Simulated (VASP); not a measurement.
HfO2, 3 atoms in the cell. It takes space group Fm-3m (No. 225, cubic). The conventional cell has a = 5.098 Å, b = 5.098 Å, c = 5.098 Å, α = 90.00°, β = 90.00°, γ = 90.00°. Hf (site symmetry m-3m) has 8 O at 2.21 Å within 2.9 Å. O (site symmetry -43m) has 4 Hf at 2.21 Å and 6 O at 2.55 Å within 2.9 Å. 

* Program: VASP 6.6.1
* Task: single point
* Functional: PBE
* Potentials or basis: VASP PAW PBE potentials, release 64 (Hf_pv, O)
* Cutoff: 520 eV
* k mesh: 6 × 6 × 6
* Occupations: gaussian, width 0.02 eV
* Spin: no spin polarisation
* Dipole correction: no
* Further INCAR settings: ALGO = Normal; EDIFF = 1e-06; NBANDS = 18

Potentials or basis: VASP PAW PBE potentials, release 64 (Hf_pv, O).

Launch:

```bash
$ cat potpaw_PBE.64/Hf_pv/POTCAR potpaw_PBE.64/O/POTCAR > POTCAR
$ mpirun -np 1 vasp_std > vasp.out
```

Hardware: 1 thread of Intel(R) Xeon(R) 6975P-C (Granite Rapids) (shared host).

Q: How long does it take, and how much memory?

A: It took 6.6 s on 1 thread of Intel(R) Xeon(R) 6975P-C (Granite Rapids) (shared host), peak memory 0.16 GiB. Counts: scf iterations 13, k points 16.
